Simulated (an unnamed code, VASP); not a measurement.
## One calculation of As2Pt, two programs

```
As Pt
1.0
     5.94357    0.00000    0.00000
     0.00000    5.94357    0.00000
     0.00000    0.00000    5.94357
As Pt
8 4
Direct
  0.38313 0.38313 0.38313
  0.11687 0.61687 0.88313
  0.88313 0.11687 0.61687
  0.61687 0.88313 0.11687
  0.61687 0.61687 0.61687
  0.88313 0.38313 0.11687
  0.11687 0.88313 0.38313
  0.38313 0.11687 0.88313
  0.00000 0.00000 0.00000
  0.50000 0.00000 0.50000
  0.50000 0.50000 0.00000
  0.00000 0.50000 0.50000
```

Alike in both runs: functional LDA; k mesh 6 × 6 × 6; occupations gaussian, width 0.02 eV; no spin polarisation.

The unnamed code relaxed the structure, and its values are those at the end. VASP's run is a single point on that final structure, the one shown.

|  | VASP | unnamed code |
| --- | --- | --- |
| version | VASP 6.6.1 | unnamed code |
| potentials or method | VASP PAW LDA potentials, release 64 (As, Pt) | scalar-relativistic, plane waves, PAW |
| plane-wave cutoff (eV) | 500 | 420 |
| valence electrons in the cell | 80 | 192 |

```tsv
	VASP	unnamed code	unnamed code less VASP
gap on the k mesh at the Fermi level (eV)	0.31	0.30	-0.007
least direct gap on the mesh (eV)	1.06	1.05	-0.009
pressure (GPa)	0.6	0.0	-0.62
rms of the force components (eV/Å)	0.016	0.000	-0.0156
```

LDA's correlation is that of Perdew and Zunger in VASP and of Perdew and Wang (1992) in the unnamed code. VASP's potentials hold 80 valence electrons a cell and the unnamed code's 192, so a difference there can come from the potentials and not from the codes.

Neither program's run includes spin-orbit coupling.

Run times:

|  | unnamed code | VASP |
| --- | --- | --- |
| wall time | 60 s | not given |
| run on | 4 threads | 1 core |
| processor | Arm Neoverse V2 | virtual AMD Turin |
| launch command | `dft run input.yaml --threads 4 --pin off --max-ram 10240MiB --backend cpu --events-out ev --progress --plain --runs-dir out` | `mpirun -np 1 vasp_std > vasp.out` |

Each time is that of a single run on a host shared with other jobs, which can slow it. The unnamed code's time covers its whole relaxation, of 6 steps. The unnamed code was a development build. These times show the scale of the cost.
